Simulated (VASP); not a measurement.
Here is a VASP 6.6.1 calculation.

Contents of INCAR:

```
SYSTEM = HfB
ALGO = Normal
EDIFF = 1E-6
ENCUT = 520
GGA = PS
ISIF = 2
ISMEAR = -1
LASPH = .True.
LCHARG = .True.
LELF = .True.
LREAL = .False.
LVHAR = .True.
LWAVE = .False.
NBANDS = 14
NELM = 80
PREC = Accurate
SIGMA = 0.05
```

File KPOINTS:

```
k-points
0
Gamma
  10 10 10
  0 0 0
```

POSCAR

```
HfB
1.0
    0.0000000000      2.3100000000      2.3100000000
    2.3100000000      0.0000000000      2.3100000000
    2.3100000000      2.3100000000      0.0000000000
Hf B
1 1
Direct
    0.4967940000      0.5114140000      0.5084570000
   -0.0096450000     -0.0053920000     -0.0071830000
```

Potentials or basis: VASP PAW PBE potentials, release 64 (Hf_pv, B).

Command:

```console
$ cat potpaw_PBE.64/Hf_pv/POTCAR potpaw_PBE.64/B/POTCAR > POTCAR
$ mpirun -np 1 vasp_std > vasp.out
```

Q: Predict the largest force.

A: 1.167 eV/Å.

Q: Predict the pressure.

A: 25.1 GPa.

Stress tensor (GPa, compression positive):
```
25.70 -0.52 -0.55
-0.52 24.79 -0.37
-0.55 -0.37 24.87
```

Caveat: the cell differs from its parent crystal (atoms moved at random); the PAW data sets were made with another functional, which shifts forces and pressure a little.

Time and hardware: the PBEsol single point behind this (2 atoms in its input) took 2.6 min of wall time on one MPI rank of Intel Xeon 8259CL. The host was shared with other jobs.
